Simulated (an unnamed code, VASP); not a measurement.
**Two plane-wave programs on BeZn2TeS2**

```
Be Zn Te S
1.0
     5.78075    0.00000    0.00000
     0.00000    5.78075    0.00000
     0.00000    0.00000    3.38623
Be Zn Te S
1 2 1 2
Direct
  0.00000 0.00000 0.00000
  0.00000 0.50000 0.00000
  0.50000 0.00000 0.00000
  0.50000 0.50000 0.00000
  0.00000 0.50000 0.50000
  0.50000 0.00000 0.50000
```

Alike in both runs: task relaxation of cell and atoms; functional PBE; k mesh 4 × 4 × 6; occupations gaussian, width 0.1 eV; no spin polarisation.

```csv
,VASP,unnamed code
version,VASP 6.6.1,unnamed code
potentials or method,"VASP PAW PBE potentials, release 64 (Be, Zn, Te, S), cutoff 600 eV","scalar-relativistic, plane waves, PAW"
valence electrons in the cell,44,54
```

The unnamed code gave:

```
gap on the k mesh at the Fermi level, each at its own relaxed structure (eV) : none
relaxed volume (Å³/atom)                                                     : 22.48
relaxed cell length with the largest relative difference (Å)                 : 4.535
```

Problem. Estimate VASP's values.

Solution. gap on the k mesh at the Fermi level, each at its own relaxed structure (eV): none; relaxed volume (Å³/atom): 22.51; relaxed cell length with the largest relative difference (Å): 4.538.

A gap of «none» marks a metal or a gap that the smearing closes. VASP's potentials hold 44 valence electrons a cell and the unnamed code's 54, so a difference there can come from the potentials and not from the codes.

Neither program's run includes spin-orbit coupling. Noted on VASP's run: the volume moved by over 15 %.

Cost of the runs:

- unnamed code: 5.1 min of wall time on 1 thread of an Intel Xeon at 2.5 GHz (Skylake/Cascade Lake), started by `dft run input.yaml --threads 1 --pin off --max-ram 2560MiB --backend cpu --events-out ev --progress --plain --runs-dir out`.

Each run was timed once on a shared host, so it is rough. The unnamed code's time covers its whole relaxation, of 12 steps. The unnamed code was a development build.
